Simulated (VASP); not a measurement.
Cu3N: single point with PBEsol

Crystal: Cu3N.

```
CELL_PARAMETERS angstrom
3.72928 0.00000 0.00000
0.00000 3.72928 0.00000
0.00000 0.00000 3.72928
ATOMIC_POSITIONS crystal
Cu 0.00000 0.00000 0.50000
Cu 0.00000 0.50000 0.00000
Cu 0.50000 0.00000 0.00000
N 0.00000 0.00000 0.00000
```

This cell differs from its parent crystal: volume scaled by 0.94.

- Program: VASP 6.6.1
- Task: single point
- Functional: PBEsol
- Potentials or basis: VASP PAW PBE potentials, release 64 (Cu, N)
- Cutoff: 600 eV
- k mesh: 7 × 7 × 7
- Occupations: fermi-dirac, width 0.05 eV
- Spin: no spin polarisation
- Dipole correction: no
- Further INCAR settings: ALGO = Normal; EDIFF = 1e-06; NBANDS = 27

```yaml
Pressure: 4.8 GPa
Band_gap_on_the_k_mesh: 0.86 eV, indirect (least direct gap 1.24 eV)
```

Levels at points of the mesh, in eV from the valence-band top:
| k point | band 16 | band 17 | band 18 | band 19 | band 20 | band 21 | band 22 | band 23 |
| --- | --- | --- | --- | --- | --- | --- | --- | --- |
| (0.00, 0.00, 0.00) | -1.70 | -1.70 | -1.70 | -1.64 | 1.49 | 5.83 | 5.83 | 6.97 |

It took 66 s on 1 thread of AMD EPYC 7R13, with other jobs on the host, peak memory 0.15 GiB.

Caveat: the PAW data sets were made with another functional, which shifts forces and pressure a little. A k mesh can miss the band edges.
